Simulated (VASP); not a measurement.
# Ag3HO (Pm-3m) in VASP: notebook, part 2 of 2

VASP 6.6.1.

## (3) Single point, PBEsol

This run uses another cell than the first one, of 17.62 Å³/atom.

The input, INCAR:

```
  PREC = Accurate
  ENCUT = 600
  EDIFF = 1E-6
  ISMEAR = 0
  SIGMA = 0.05
  LREAL = False
  LASPH = True
  NELM = 120
  ALGO = Normal
  ISIF = 2
  LWAVE = False
  LCHARG = False
  GGA = PS
  NBANDS = 28
  GGA_COMPAT = False
```

The input, KPOINTS:

```
Automatic mesh
0
Gamma
  4 4 4
```

The input, POSCAR:

```
Ag3HO
1.0
    4.4494490331      0.0000000000      0.0000000000
    0.0000000000      4.4494490331      0.0000000000
    0.0000000000      0.0000000000      4.4494490331
H O Ag
1 1 3
Direct
    0.0000000000      0.0000000000      0.0000000000
    0.5000000000      0.5000000000      0.5000000000
    0.5000000000      0.5000000000      0.0000000000
    0.5000000000      0.0000000000      0.5000000000
    0.0000000000      0.5000000000      0.5000000000
```

Potentials or basis: VASP PAW PBE potentials, release 64 (H, O, Ag).

Launch:

```
cat potpaw_PBE.64/H/POTCAR potpaw_PBE.64/O/POTCAR potpaw_PBE.64/Ag/POTCAR > POTCAR
mpirun -np 1 vasp_std > vasp.out
```

OUTCAR:

```text
PREC = Accurate
   ENCUT = 600
   EDIFF = 1E-6
   ISMEAR = 0
   LREAL = False
   LASPH = True
   NELM = 120
   ISIF = 2
   GGA = PS

 ion  position               nearest neighbor table
   1  0.000  0.000  0.000-
   2  0.500  0.500  0.500-   3 2.22   4 2.22   5 2.22   3 2.22   4 2.22   5 2.22
   3  0.500  0.500  0.000-   2 2.22   2 2.22   5 3.15   4 3.15   4 3.15   5 3.15   4 3.15   4 3.15
                             5 3.15   5 3.15
   4  0.500  0.000  0.500-   2 2.22   2 2.22   5 3.15   3 3.15   3 3.15   3 3.15   5 3.15   3 3.15
                             5 3.15   5 3.15
   5  0.000  0.500  0.500-   2 2.22   2 2.22   4 3.15   3 3.15   4 3.15   3 3.15   3 3.15   4 3.15
                             3 3.15   4 3.15

  LATTYP: Found a simple cubic cell.
 ALAT       =     4.4494490331

  Lattice vectors:

 A1 = (   4.4494490331,   0.0000000000,   0.0000000000)
 A2 = (   0.0000000000,   4.4494490331,   0.0000000000)
 A3 = (   0.0000000000,   0.0000000000,   4.4494490331)

Analysis of symmetry for initial positions (statically):
=====================================================================
 Subroutine PRICEL returns:
 Original cell was already a primitive cell.

 Routine SETGRP: Setting up the symmetry group for a
 simple cubic supercell.

 Subroutine GETGRP returns: Found 48 space group operations
 (whereof 48 operations were pure point group operations)
 out of a pool of 48 trial point group operations.

The static configuration has the point symmetry O_h .

Analysis of symmetry for dynamics (positions and initial velocities):
=====================================================================
 Subroutine PRICEL returns:
 Original cell was already a primitive cell.

 Routine SETGRP: Setting up the symmetry group for a
 simple cubic supercell.

 Subroutine GETGRP returns: Found 48 space group operations
 (whereof 48 operations were pure point group operations)
 out of a pool of 48 trial point group operations.

The dynamic configuration has the point symmetry O_h .

 Subroutine INISYM returns: Found 48 space group operations
 (whereof 48 operations are pure point group operations),
 and found     1 'primitive' translations

----------------------------------------------------------------------------------------

                                     Primitive cell

  volume of cell :      88.0884

  direct lattice vectors                    reciprocal lattice vectors
     4.449449033  0.000000000  0.000000000     0.224746928  0.000000000  0.000000000
     0.000000000  4.449449033  0.000000000     0.000000000  0.224746928  0.000000000
     0.000000000  0.000000000  4.449449033     0.000000000  0.000000000  0.224746928

  length of vectors
     4.449449033  4.449449033  4.449449033     0.224746928  0.224746928  0.224746928

  position of ions in fractional coordinates (direct lattice)
     0.000000000  0.000000000  0.000000000
     0.500000000  0.500000000  0.500000000
     0.500000000  0.500000000  0.000000000
     0.500000000  0.000000000  0.500000000
     0.000000000  0.500000000  0.500000000

  ion indices of the primitive-cell ions
   primitive index   ion index
                 1           1
                 2           2
                 3           3
                 4           4
[... 30 lines left out ...]
  0.000000  0.000000  0.000000      1.000000
  0.250000  0.000000  0.000000      6.000000
  0.500000  0.000000  0.000000      3.000000
  0.250000  0.250000  0.000000     12.000000
  0.500000  0.250000  0.000000     12.000000
  0.500000  0.500000  0.000000      3.000000
  0.250000  0.250000  0.250000      8.000000
  0.500000  0.250000  0.250000     12.000000
  0.500000  0.500000  0.250000      6.000000
  0.500000  0.500000  0.500000      1.000000
   k-points           NKPTS =     10   k-points in BZ     NKDIM =     10   number of bands    NBANDS=     28
   number of dos      NEDOS =    301   number of ions     NIONS =      5
   total plane-waves  NPLWV =  46656
   dimension x,y,z NGX =    36 NGY =   36 NGZ =   36
   dimension x,y,z NGXF=    72 NGYF=   72 NGZF=   72
   ions per type =               1   1   3
   NGX,Y,Z   is equivalent  to a cutoff of  13.45, 13.45, 13.45 a.u.
   NGXF,Y,Z  is equivalent  to a cutoff of  26.90, 26.90, 26.90 a.u.
 SYSTEM =  unknown system
   PREC   = accura    normal or accurate (medium, high low for compatibility)
   ISTART =      0    job   : 0-new  1-cont  2-samecut
   ICHARG =      2    charge: 1-file 2-atom 10-const
   ISPIN  =      1    spin polarized calculation?
   LNONCOLLINEAR =      F non collinear calculations
   LSORBIT =      F    spin-orbit coupling
   LASPH  =      T    aspherical Exc in radial PAW
   ENCUT  =  600.0 eV  44.10 Ry    6.64 a.u.   8.89  8.89  8.89*2*pi/ulx,y,z
   NELM   =    120;   NELMIN=  2; NELMDL= -5     # of ELM steps
   EDIFF  = 0.1E-05   stopping-criterion for ELM
   LREAL  =      F    real-space projection
   EDIFFG = 0.1E-04   stopping-criterion for IOM
   NSW    =      0    number of steps for IOM
   IBRION =     -1    ionic relax: 0-MD 1-quasi-New 2-CG
   NFREE  =      0    steps in history (QN), initial steepest desc. (CG)
   ISIF   =      2    stress and relaxation
   ISYM   =      2    0-nonsym 1-usesym 2-fastsym
   POTIM  = 0.5000    time-step for ionic-motion
   TEBEG  =    0.0;   TEEND  =   0.0 temperature during run
   PSTRESS=    0.0 pullay stress
   NELECT =      40.0000    total number of electrons
   NUPDOWN=      -1.0000    fix difference up-down
   EMIN   =  10.00;   EMAX   =-10.00  energy-range for DOS
   EFERMI =   0.00;   METHOD = LEGACY
   ISMEAR =     0;   SIGMA  =   0.05  broadening in eV -4-tet -1-fermi 0-gaus
   EFERMI_NEDOS =   21; number of points for ismear=-14 and -15
   IALGO  =     38    algorithm
   IMIX   =      4    mixing-type and parameters
     AMIX     =   0.40;   BMIX     =  1.00
     AMIX_MAG =   1.60;   BMIX_MAG =  1.00
  volume/ion in A,a.u.               =      17.62       118.89
  Fermi-wavevector in a.u.,A,eV,Ry     =   1.258313  2.377866 21.542797  1.583351
  Thomas-Fermi vector in A             =   2.391928
   LORBIT       =      0    0 simple, 1 ext, 2 COOP (PROOUT), +10 PAW based schemes
   GGA     = PS    functional components
   LHFCALC =     F    Hartree Fock is set to
   AEXX    =    0.0000 exact exchange contribution
   IVDW    =     0    specifies the selected vdW correction
   LEPSILON=     F    determine dielectric tensor
   LRPA    =     F    only Hartree local field effects (RPA)
 non-spin polarized calculation
 Gauss-broadening in eV      SIGMA  =   0.05
  energy-cutoff  :      600.00
  volume of cell :       88.09
 maximum number of plane-waves:      3016
 NGX is ok and might be reduce to    36
   NGX = 17   NGY = 17   NGZ = 17

 number of electron      40.0000005 magnetization

 Free energy of the ion-electron system (eV)
  ---------------------------------------------------
  ext. energy  EPLUGINS =         0.00000000
  ---------------------------------------------------
  free energy    TOTEN  =       -15.65766889 eV

  energy without entropy =      -15.65640685  energy(sigma->0) =      -15.65703787

 E-fermi :   3.4036     XC(G=0): -10.1702

 val. band max:        3.2381292605   @ k =   0.5000   0.2500   0.2500
 cond. band min:       3.4197518543   @ k =   0.5000   0.0000   0.0000
 fundamental gap:      0.1816225938
 Fermi energy:         3.4036214365

 k-point     1 :       0.0000    0.0000    0.0000
  band No.  band energies     occupation
      1     -15.3459      2.00000
      2      -1.3523      2.00000
      3      -0.9261      2.00000
      4      -0.9261      2.00000
      5      -0.9261      2.00000
      6      -0.9085      2.00000
[... 299 lines left out ...]
     27       9.4259      0.00000
     28      17.1872      0.00000

------------------------ aborting loop because EDIFF is reached ----------------------------------------

  FORCE on cell =-STRESS in cart. coord.  units (eV):
  Direction    XX          YY          ZZ          XY          YZ          ZX
  --------------------------------------------------------------------------------------
  -------------------------------------------------------------------------------------
  Total       -2.9337882     -2.9337882     -2.9337882     -0.0000000     -0.0000000      0.0000000
  in kB      -53.3605916    -53.3605916    -53.3605916     -0.0000000     -0.0000000      0.0000000
  external PRESSURE =     -53.3605916 kB  Pullay stress =       0.0000000 kB

 VOLUME and BASIS-vectors are now :
 -----------------------------------------------------------------------------
  energy-cutoff  :      600.00
  volume of cell :       88.09
      direct lattice vectors                 reciprocal lattice vectors
     4.449449033  0.000000000  0.000000000     0.224746928  0.000000000  0.000000000
     0.000000000  4.449449033  0.000000000     0.000000000  0.224746928  0.000000000
     0.000000000  0.000000000  4.449449033     0.000000000  0.000000000  0.224746928

 POSITION                                       TOTAL-FORCE (eV/Angst)
 -----------------------------------------------------------------------------------
      0.00000      0.00000      0.00000         0.000000      0.000000      0.000000
      2.22472      2.22472      2.22472         0.000000      0.000000      0.000000
      2.22472      2.22472      0.00000         0.000000      0.000000      0.000000
      2.22472      0.00000      2.22472         0.000000      0.000000      0.000000
      0.00000      2.22472      2.22472         0.000000      0.000000      0.000000
 -----------------------------------------------------------------------------------
    total drift:                                0.000000      0.000000      0.000000

  FREE ENERGIE OF THE ION-ELECTRON SYSTEM (eV)
  ---------------------------------------------------
  free  energy   TOTEN  =       -15.6576688871 eV

  energy  without entropy=      -15.6564068500  energy(sigma->0) =      -15.65703787
```

Wall time 22 s (1 thread of Intel Xeon 8481C, shared host); peak memory 0.21 GiB.

What came out:

```
Free energy            : -15.6577 eV
Pressure               : -5.3 GPa
Band gap on the k mesh : zero (bands 20 and 21 overlap by 0.05 eV)
```

Levels at points of the mesh, in eV from the Fermi level:
```csv
k point,band 17,band 18,band 19,band 20,band 21,band 22,band 23,band 24
"(0.00, 0.00, 0.00)",-2.32,-2.32,-2.32,-1.77,2.05,4.77,4.77,4.77
"(0.50, 0.00, 0.00)",-2.32,-2.23,-2.23,-0.51,0.02,4.15,5.60,6.67
"(0.50, 0.50, 0.00)",-1.80,-1.29,-1.29,-1.14,1.48,2.92,2.92,4.30
"(0.50, 0.50, 0.50)",-0.55,-0.55,-0.55,0.07,1.65,1.65,1.65,4.96
```

Caveat: the cell stands under tension; semilocal functionals underestimate gaps, and a narrow one can read as zero; the PAW data sets were made with another functional, which shifts forces and pressure a little.

The gap in the log of VASP goes by the Fermi energy; the results here count the filled bands.